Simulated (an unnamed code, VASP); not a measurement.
Al: VASP beside the unnamed code

File INCAR:

```
PREC = Accurate
ENCUT = 520
EDIFF = 1E-6
ISMEAR = 0
SIGMA = 0.1
LREAL = False
LASPH = True
NELM = 80
ALGO = Normal
ISIF = 2
LWAVE = False
LCHARG = False
GGA = PE
NBANDS = 10
```

Contents of KPOINTS:

```
regular mesh
0
Gamma
  18 18 14
```

POSCAR

```
Al
1.0
    2.0208104607      2.0208104607      0.0000000000
   -2.0208104607      2.0208104607      0.0000000000
    0.0000000000      0.0000000000      4.1022452352
Al
2
Direct
    0.0000000000      0.0000000000      0.0000000000
    0.5000000000      0.5000000000      0.5000000000
```

Input for the unnamed code:

```yaml
crystal:
  lattice:
    - [2.0208104607, 2.0208104607, 0.0]
    - [-2.0208104607, 2.0208104607, 0.0]
    - [0.0, 0.0, 4.1022452352]
  atoms:
    - { symbol: Al, position: [0.0, 0.0, 0.0] }
    - { symbol: Al, position: [0.5, 0.5, 0.5] }
basis:
  ecutwfc: 420
kpoints:
  mp_grid: { grid: [18, 18, 14] }
hamiltonian:
  xc: pbe
scf:
  occupations: { method: gaussian, width: 0.1 }
output:
  forces: true
  stress: true
  eigenvalues: true
  write_density: true
  write_potential: true
  elf: true
  volumetric_format: npy
```

Change from the starting cell: strain along c alone, the other axes held, atoms relaxed: +1.5 %.

Alike in both runs: task single point; functional PBE; k mesh 18 × 18 × 14; occupations gaussian, width 0.1 eV; no spin polarisation.

|  | VASP | unnamed code |
| --- | --- | --- |
| version | VASP 6.6.1 | unnamed code |
| potentials or method | VASP PAW PBE potentials, release 64 (Al) | scalar-relativistic, plane waves, PAW |
| plane-wave cutoff (eV) | 520 | 420 |
| valence electrons in the cell | 6 | 6 |

|  | VASP | unnamed code | unnamed code less VASP |
| --- | --- | --- | --- |
| gap on the k mesh at the Fermi level (eV) | none | none | - |
| pressure (GPa) | -1.3 | -1.2 | +0.04 |
| traceless stress, the component that is largest in VASP (GPa) | -0.61 | -0.61 | -0.003 |

A gap of «none» marks a metal or a gap that the smearing closes.

Cost of the runs:

|  | VASP | unnamed code |
| --- | --- | --- |
| wall time | not given | 8.2 s |
| run on | 1 core | 1 thread |
| processor | Intel Xeon 8259CL | Arm Neoverse V1 |
| launch command | `mpirun -np 1 vasp_std > vasp.out` | `dft run input.yaml --threads 1 --pin off --max-ram 2560MiB --backend cpu --events-out ev --progress --plain --runs-dir out` |

Each run was timed once on a shared host, so it is rough. A time includes anything else that the run computed. The unnamed code was a development build.
